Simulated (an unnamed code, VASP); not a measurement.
Two plane-wave programs on O

```
O
1.0
     9.00000    0.00000    0.00000
     0.00000    9.50000    0.00000
     0.00000    0.00000   10.00000
O
2
Direct
  0.50000 0.50000 0.43950
  0.50000 0.50000 0.56050
```

Alike in both runs: functional PBEsol; k mesh 1 × 1 × 1; occupations gaussian, width 0.02 eV; collinear spin.

The unnamed code relaxed the structure, and its values are those at the end. VASP's run is a single point on that final structure, the one shown.

|  | VASP | unnamed code |
| --- | --- | --- |
| version | VASP 6.6.1 | unnamed code |
| potentials or method | VASP PAW PBE potentials, release 64 (O), cutoff 520 eV | plane waves, PAW |
| valence electrons in the cell | 12 | 12 |

The unnamed code gave:

| Item | Value |
| --- | --- |
| rms of the force components (eV/Å) | 0.001 |
| net moment per atom (μB) | 1.00 |
| size of the moment on the site where the two differ most (μB) | 0.55 |

Which values does VASP return?

rms of the force components (eV/Å): 0.800; net moment per atom (μB): 1.00; size of the moment on the site where the two differ most (μB): 0.81.

VASP's potentials were made for PBE, not for PBEsol. Site moments also hang on the region over which each program counts them. One of these differences is far larger than is usual between the two programs; its cause wasn't traced. The unnamed code's warnings: end state compared, stress scf threshold loose.

Noted on VASP's run: the standard files for N, O and F lose accuracy on very short bonds.
